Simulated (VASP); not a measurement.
Pt:

```
CELL_PARAMETERS angstrom
-1.58422 1.58422 1.58422
1.58422 -1.58422 1.58422
1.58422 1.58422 -1.58422
ATOMIC_POSITIONS crystal
Pt 0.00000 0.00000 0.00000
```

This isn't the form of Pt at room conditions, which is fcc.

Base run:

* Program: VASP 6.6.1
* Functional: r2SCAN
* Potentials or basis: VASP PAW PBE potentials, release 64 (Pt)
* Cutoff: 550 eV
* k mesh: 13 × 13 × 13
* Occupations: fermi-dirac, width 0.08 eV
* Spin: collinear spin
* Starting moments: [0.35] μB
* Fixed moment: 0.35 μB

Its results: pressure -4.8 GPa; net moment 0.35 μB per cell.

Question: The run is repeated on the same cell with these changes: fixed moment from 0.35 μB to none; moments at the start from [0.35] to [0.6]. What comes out?

Answer: Pressure -5.8 GPa; net moment 0.00 μB per cell.

Caveats: the cell stands under tension; the PAW data sets were made with another functional, which shifts forces and pressure a little; the total moment is fixed, so each spin has its own Fermi level and the state may be an excited one (at least some runs).

Time and hardware: of two timed runs behind this (r2SCAN single point), the shorter needed 2.6 min of wall time and the longer 3.8 min, on one MPI rank of Intel Xeon 8481C. Launch command: `mpirun -np 1 vasp_std > vasp.out`. The hosts were shared with other jobs, which can slow a run.
